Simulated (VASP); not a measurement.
Write the native input for VASP 6.6.1 that does the following.

```
Task                   : electric field gradients
Functional             : LDA
Potentials or basis    : VASP PAW LDA potentials, release 64 (Tc_pv)
Cutoff                 : 400 eV
k mesh                 : 17 × 17 × 9
Occupations            : fermi-dirac, width 0.08 eV
Spin                   : no spin polarisation
Dipole correction      : no
Further INCAR settings : ALGO = Normal; EDIFF = 1e-08; NBANDS = 20
```

The structure of Tc lies in POSCAR:

```
Tc
1.0
    2.7400001704      0.0000000000      0.0000000000
   -1.3700000852      2.3729097540      0.0000000000
    0.0000000000      0.0000000000      4.4859600000
Tc
2
Direct
    0.3333333333      0.6666666667      0.2500000000
    0.6666666667      0.3333333333      0.7500000000
```

This cell differs from its parent crystal: zz strain of +2 %.

These files were run (other wordings do the same):

INCAR

```
SYSTEM = Tc
  PREC = Accurate
  ENCUT = 400
  EDIFF = 1E-8
  ISMEAR = -1
  SIGMA = 0.08
  LREAL = .FALSE.
  LASPH = .TRUE.
  NELM = 120
  ALGO = Normal
  ISIF = 2
  LWAVE = .FALSE.
  LCHARG = .FALSE.
  GGA = CA
  LEFG = .TRUE.
  NBANDS = 20
  GGA_COMPAT = .FALSE.
```

KPOINTS

```
regular mesh
0
G
  17 17 9
  0 0 0
```

Potentials or basis: VASP PAW LDA potentials, release 64 (Tc_pv).

Command:

```sh
$ cat potpaw_LDA.64/Tc_pv/POTCAR > POTCAR
$ mpirun -np 1 vasp_std > vasp.out
```

Results of the run:

```yaml
Pressure: -18.1 GPa
Band_gap_on_the_k_mesh: zero (bands 13 and 14 overlap by 2.93 eV)
Largest_electric_field_gradient_by_atom: Tc -9.2 V/Å²
```

Caveat: the cell differs from its parent crystal (zz strain of +2 %); the stress differs along the axes, from -23 to -15 GPa; without QUAD_EFG the Cq values of the log hold for a quadrupole moment of 1 mb, not for the nuclei.

Run time: 54 s on 1 thread of Intel Xeon 8481C, with other jobs on the host, peak memory 0.16 GiB.
